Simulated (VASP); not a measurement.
Runs of VASP 6.6.1 on AcS. The structure is that of space group Pm-3m (No. 221), or close to it. The cells are those of the table. 

| level | cell | gap on the mesh (eV) | pressure (GPa) |
| --- | --- | --- | --- |
| r2SCAN | a = 3.713 Å, 2 atoms | none | (a) |
| PBE | a = 3.713 Å, 2 atoms | none | 0.0 |
| PBE | a = 3.704 Å, 2 atoms | none | 0.4 |
| PBE | a = 3.713 Å, angles 88.3, 90.0, 90.0°, 2 atoms | none | 0.0 |

Alike in all rows: task single point; potentials or basis VASP PAW PBE potentials, release 64 (Ac, S); no spin polarisation; k mesh 10 × 10 × 10; cutoff (eV) 520; smearing gaussian 0.05 eV.

Problem. Estimate the missing entries.

Solution. (a) 0.2.

Caveats: spin-orbit coupling is left out, which moves the levels of the heavy elements; an odd number of electrons without spin polarisation forces a metal; a magnetic or distorted state may lie lower; the PAW data sets were made with another functional, which shifts forces and pressure a little (at least some runs).

A k mesh can miss the band edges, and the runs leave out spin-orbit coupling on Ac.

A gap of «none» marks levels without a gap at the run's occupations.

Wall-clock times with 2 atoms in the input: PBE single point (3 runs), 24 s to 1.8 min each; r2SCAN single point, 93 s. They ran on one MPI rank of Intel Xeon Platinum 8488C (Sapphire Rapids). Launch command: `mpirun -np 1 vasp_std > vasp.out`. The times give a sense of scale, and aren't a controlled comparison. The hosts were shared with other jobs.
